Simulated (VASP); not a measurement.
Set up this calculation in VASP 6.6.1, as the native input.

```yaml
Task: single point
Functional: LDA
Potentials_or_basis: VASP PAW LDA potentials, release 64 (Ti_sv)
Cutoff: 520 eV
k_mesh: 15 × 15 × 8
Occupations: gaussian, width 0.1 eV
Spin: no spin polarisation
Dipole_correction: no
Further_INCAR_settings: ALGO = Normal; EDIFF = 1e-07; NBANDS = 19
```

The structure of Ti lies in POSCAR:

```
Ti
1.0
    2.8657445758      0.0000000000      0.0000000000
   -1.4328722879      2.4818076034      0.0000000000
    0.0000000000      0.0000000000      4.5277281816
Ti
2
Direct
    0.3333333333      0.6666666667      0.2500000000
    0.6666666667      0.3333333333      0.7500000000
```

One way to write it, as run:

INCAR

```
ALGO     = Normal         # electronic algorithm
EDIFF    = 1E-7           # SCF threshold, eV
ENCUT    = 520            # plane-wave cutoff, eV
GGA      = CA             # functional
ISIF     = 2              # what is computed and relaxed
ISMEAR   = 0              # smearing method
LASPH    = T              # aspherical terms in the spheres
LCHARG   = F              # write CHGCAR
LREAL    = F              # projectors in reciprocal space
LWAVE    = F              # write WAVECAR
NBANDS   = 19             # bands
NELM     = 100            # most SCF steps
PREC     = Accurate       # precision mode
SIGMA    = 0.1            # smearing width, eV
```

KPOINTS

```
k-points
0
Gamma
  15 15 8
```

Potentials or basis: VASP PAW LDA potentials, release 64 (Ti_sv).

Command:

```console
$ cat potpaw_LDA.64/Ti_sv/POTCAR > POTCAR
$ mpirun -np 1 vasp_std > vasp.out
```

It gave:

```yaml
Pressure: -0.2 GPa
Band_gap_on_the_k_mesh: zero (bands 12 and 13 overlap by 1.08 eV)
```

Run time: 39 s on 1 thread of AMD EPYC 9R45 96-Core Processor (Zen 5), on a shared host, peak memory 0.16 GiB.
